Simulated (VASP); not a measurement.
A run of VASP 6.6.1 is set up as follows.

INCAR

```
SYSTEM = BPd4
PREC = Accurate
ENCUT = 630
EDIFF = 1E-6
ISMEAR = -1
SIGMA = 0.05
LREAL = .False.
LASPH = .True.
NELM = 120
ALGO = Normal
ISIF = 2
LWAVE = .False.
LCHARG = .False.
GGA = PE
NBANDS = 46
GGA_COMPAT = .False.
```

The input KPOINTS:

```
regular mesh
0
Gamma
  9 6 5
  0 0 0
```

POSCAR

```
BPd4
1.0
    2.8920299704      0.0000000000      0.0000000000
    0.0000000000      4.3650077954      0.0000000000
    0.0000000000      0.0000000000      5.8563150000
Pd B
4 1
Direct
    0.4997860000     -0.0013280000      0.1979700000
    0.0072420000     -0.0162850000      0.6056660000
    0.0008850000      0.5186000000      0.3229410000
    0.5020220000      0.5034260000      0.8645260000
    0.4972590000     -0.0053940000      0.8653290000
```

Potentials or basis: VASP PAW PBE potentials, release 64 (Pd_sv_GW, B).

The run is started by

```console
$ cat potpaw_PBE.64/Pd_sv_GW/POTCAR potpaw_PBE.64/B/POTCAR > POTCAR
$ mpirun -np 1 vasp_std > vasp.out
```

(1) What does it give for the band gap on the k mesh?

(2) What does it give for the largest force?

(3) What does it give for the pressure?

Answers

(1) zero (an odd number of electrons rules out a gap without spin polarisation).

(2) 1.417 eV/Å.

(3) -1.5 GPa.

Caveat: the cell differs from its parent crystal (atoms moved at random); forces of over 1 eV/Å act on the atoms, so gaps and moduli don't describe the material at rest.

Time and hardware: the PBE single point behind this (5 atoms in its input) took 16 min of wall time on one MPI rank of Intel Xeon Platinum 8259CL (Skylake/Cascade Lake). The host was shared, so the time is rough.
